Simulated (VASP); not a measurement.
Input of a VASP 6.6.1 run:

INCAR

```
SYSTEM = MgSe
ALGO     = Normal         ! electronic algorithm
EDIFF    = 1E-6           ! SCF threshold, eV
ENCUT    = 600            ! plane-wave cutoff, eV
GGA      = PE             ! functional
GGA_COMPAT= .FALSE.      
ISIF     = 2              ! what is computed and relaxed
ISMEAR   = 0              ! smearing method
LASPH    = .TRUE.         ! aspherical terms in the spheres
LCHARG   = .FALSE.        ! write CHGCAR
LREAL    = .FALSE.        ! projectors in reciprocal space
LWAVE    = .FALSE.        ! write WAVECAR
NBANDS   = 11             ! bands
NELM     = 120            ! most SCF steps
PREC     = Accurate       ! precision mode
SIGMA    = 0.026000000000000002 ! smearing width, eV
```

KPOINTS

```
k-points
0
G
  8 8 8
  0 0 0
```

Contents of POSCAR:

```
MgSe
1.0
    0.0000000000      2.7255000000      2.7255000000
    2.7255000000      0.0000000000      2.7255000000
    2.7255000000      2.7255000000      0.0000000000
Se Mg
1 1
Direct
    0.5000000000      0.5000000000      0.5000000000
    0.0000000000      0.0000000000      0.0000000000
```

Potentials or basis: VASP PAW PBE potentials, release 64 (Se, Mg).

The run is started by

```console
$ cat potpaw_PBE.64/Se/POTCAR potpaw_PBE.64/Mg/POTCAR > POTCAR
$ mpirun -np 1 vasp_std > vasp.out
```

Task: Estimate the band gap on the k mesh.

Result: 1.80 eV, indirect (least direct gap 2.60 eV).

Task: What does it give for the pressure?

Result: 1.9 GPa.

A k mesh can miss the band edges.

Run time: the PBE single point behind this (2 atoms in its input) needed 11 s on one MPI rank of Intel Xeon Platinum 8488C (Sapphire Rapids). The host was shared with other jobs, which can slow a run.
